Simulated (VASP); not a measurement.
# ZrC: relaxation of shape and atoms at fixed volume with r2SCAN

Crystal: ZrC.

```
Zr C
1.0
     3.22471    0.00000    0.00000
    -1.61236    2.79268    0.00000
     0.00000    0.00000    2.89856
Zr C
1 1
Direct
  0.00000 0.00000 0.00000
  0.66667 0.33333 0.50000
```

```
Program                : VASP 6.6.1
Task                   : relaxation of shape and atoms at fixed volume
Functional             : r2SCAN
Potentials or basis    : VASP PAW PBE potentials, release 64 (Zr_sv, C)
Cutoff                 : 600 eV
k mesh                 : 12 × 12 × 12
Occupations            : gaussian, width 0.05 eV
Spin                   : no spin polarisation
Dipole correction      : no
Further INCAR settings : ALGO = Normal; EDIFF = 1e-06; IBRION = 2; EDIFFG = -0.01; NSW = 60; ISIF = 4
```

The energy gained by relaxing is 0.1 meV/atom. The ionic steps are 3. The pressure after relaxing is 8.4 GPa and the band gap on the k mesh is zero (bands 8 and 9 overlap by 0.52 eV).

Step by step:
| step | energy change (eV) | largest force (eV/Å) | pressure (GPa) | volume (Å³) |
| --- | --- | --- | --- | --- |
| 1 | 0.0000 | 0.0000 | 8.57 | 26.10 |
| 2 | -0.0002 | 0.0000 | 8.43 | 26.10 |
| 3 | -0.0002 | 0.0000 | 8.44 | 26.10 |

Final structure:
```yaml
crystal:
  lattice:
    - [3.22128, 0.00000, 0.00000]
    - [-1.61064, 2.78971, 0.00000]
    - [0.00000, 0.00000, 2.90475]
  atoms:
    - { symbol: Zr, position: [0.00000, 0.00000, 0.00000] }
    - { symbol: C, position: [0.66667, 0.33333, 0.50000] }
```

Levels at points of the mesh, in eV from the Fermi level:
```tsv
k point	band 6	band 7	band 8	band 9	band 10	band 11
(0.00, 0.00, 0.00)	-1.75	-1.75	-1.22	1.84	5.71	5.71
(0.50, 0.00, 0.00)	-4.30	-0.76	-0.69	0.36	5.04	5.72
(0.00, 0.00, 0.50)	-5.26	-0.67	-0.67	1.92	1.92	5.21
(0.50, 0.00, 0.50)	-3.87	-2.55	-2.23	2.47	5.94	7.28
```

Wall time 6 min on 1 thread of Intel Xeon 8259CL, on a shared host, peak memory 0.2 GiB.

Caveat: the PAW data sets were made with another functional, which shifts forces and pressure a little.
